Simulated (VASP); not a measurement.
Write the native input for VASP 6.6.1 that does the following.

```yaml
Task: single point
Functional: LDA
Potentials_or_basis: VASP PAW LDA potentials, release 64 (Cs_sv, Ca_sv, H)
Cutoff: 520 eV
k_mesh: 6 × 6 × 6
Occupations: gaussian, width 0.05 eV
Spin: no spin polarisation
Dipole_correction: no
Further_INCAR_settings: ALGO = Normal; EDIFF = 1e-07; NBANDS = 19
```

The structure of CsCaH3 lies in POSCAR:

```
CsCaH3
1.0
    4.0369778135      0.0000000000      0.0000000000
    0.0000000000      4.0369778135      0.0000000000
    0.0000000000      0.0000000000      6.0554667203
Cs Ca H
1 1 3
Direct
    0.0000000000      0.0000000000      0.0000000000
    0.5000000000      0.5000000000      0.5000000000
    0.5000000000      0.0000000000      0.5000000000
    0.0000000000      0.5000000000      0.5000000000
    0.5000000000      0.5000000000      0.0000000000
```

This cell differs from its parent crystal: ratio of the length along z to the lengths across it x 1.5, volume and fractional coordinates fixed.

The input as run:

INCAR

```
ALGO = Normal ; EDIFF = 1E-7
ENCUT = 520 ; ISIF = 2
ISMEAR = 0 ; LASPH = True
LCHARG = False ; LREAL = False
LWAVE = False ; NBANDS = 19
NELM = 80 ; PREC = Accurate
SIGMA = 0.05
```

KPOINTS

```
k-points
0
Gamma
  6 6 6
```

Potentials or basis: VASP PAW LDA potentials, release 64 (Cs_sv, Ca_sv, H).

The run is started by

```console
$ cat potpaw_LDA.64/Cs_sv/POTCAR potpaw_LDA.64/Ca_sv/POTCAR potpaw_LDA.64/H/POTCAR > POTCAR
$ mpirun -np 1 vasp_std > vasp.out
```

Results of the run:

| Item | Value |
| --- | --- |
| Pressure | 2.4 GPa |
| Band gap on the k mesh | 1.82 eV (least direct gap 2.05 eV) |

Caveat: the stress differs along the axes, from -6 to 7 GPa; spin-orbit coupling is left out, which moves the levels of the heavy elements.

It took 32 s on 1 thread of Intel(R) Xeon(R) 6975P-C (Granite Rapids), with other jobs on the host, peak memory 0.21 GiB.
